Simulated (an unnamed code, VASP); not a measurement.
One calculation of GaP, two programs

POSCAR

```
GaP
1.0
    0.0000000000      2.6696170428      2.6696170428
    2.6696170428      0.0000000000      2.6696170428
    2.6696170428      2.6696170428      0.0000000000
Ga P
1 1
Direct
    0.0000000000      0.0000000000      0.0000000000
    0.7500000000      0.7500000000      0.7500000000
```

File INCAR.step1:

```
SYSTEM = GaP
  ALGO = Normal
  EDIFF = 1E-5
  ENCUT = 520
  GGA = PE
  ISIF = 2
  ISMEAR = -1
  LASPH = .True.
  LREAL = .False.
  LWAVE = .True.
  NBANDS = 16
  NELM = 60
  PREC = Accurate
  SIGMA = 0.05
```

INCAR.step2

```
SYSTEM = GaP
  AEXX = 0.2
  AGGAC = 0.81
  AGGAX = 0.72
  ALDAC = 0.19
  ALGO = Normal
  EDIFF = 1E-6
  ENCUT = 520
  GGA = B3
  ISIF = 2
  ISMEAR = -1
  ISTART = 1
  LASPH = .True.
  LCHARG = .True.
  LELF = .True.
  LHFCALC = .True.
  LREAL = .False.
  LVHAR = .True.
  LWAVE = .False.
  NBANDS = 16
  NELM = 60
  PREC = Accurate
  PRECFOCK = Normal
  SIGMA = 0.05
```

File KPOINTS:

```
k-points
0
Gamma
  4 4 4
  0 0 0
```

File input.yaml:

```yaml
crystal:
  lattice:
    - [0.0, 2.6696170428, 2.6696170428]
    - [2.6696170428, 0.0, 2.6696170428]
    - [2.6696170428, 2.6696170428, 0.0]
  atoms:
    - { symbol: Ga, position: [0.0, 0.0, 0.0] }
    - { symbol: P, position: [0.75, 0.75, 0.75] }
hamiltonian:
  xc: b3lyp
  pseudopotentials: { kind: paw }
kpoints:
  mp_grid: { grid: [4, 4, 4] }
scf:
  occupations: { method: fermi_dirac, width: 0.05 }
output:
  forces: true
  stress: true
  eigenvalues: true
  write_density: true
  write_potential: true
  elf: true
  volumetric_format: npy
```

Alike in both runs: task single point; functional B3LYP; k mesh 4 × 4 × 4; occupations fermi-dirac, width 0.05 eV; no spin polarisation.

|  | VASP | unnamed code |
| --- | --- | --- |
| version | VASP 6.6.1 | unnamed code |
| potentials or method | VASP PAW PBE potentials, release 64 (Ga_d, P) | unnamed-code PAW |
| plane-wave cutoff (eV) | 520 | 420 |
| valence electrons in the cell | 18 | 18 |

```tsv
	VASP	unnamed code	unnamed code less VASP
gap on the k mesh at the Fermi level (eV)	2.82	2.78	-0.041
least direct gap on the mesh (eV)	3.71	3.65	-0.055
pressure (GPa)	10.9	10.9	+0.06
```

VASP's potentials were made for PBE, not for B3LYP. The functional is the same, so the differences come from potentials, cutoffs and numerics.

The k mesh is coarse, so the values compare programs but aren't converged.

Run times:

|  | VASP | unnamed code |
| --- | --- | --- |
| wall time | not given | 5.7 s |
| run on | 1 core | 2 threads |
| processor | Intel Xeon Platinum 8375C (Ice Lake) | AMD EPYC 7B13 (Zen 3) |
| launch command | `mpirun -np 1 vasp_std > vasp.out` | `dft run input.yaml --threads 2 --pin off --max-ram 5632MiB --backend cpu --events-out ev --progress --plain --runs-dir out` |

Each time is that of a single run on a host shared with other jobs, which can slow it. A run may also have computed things that aren't shown. The unnamed code was a development build. These times show the scale of the cost.
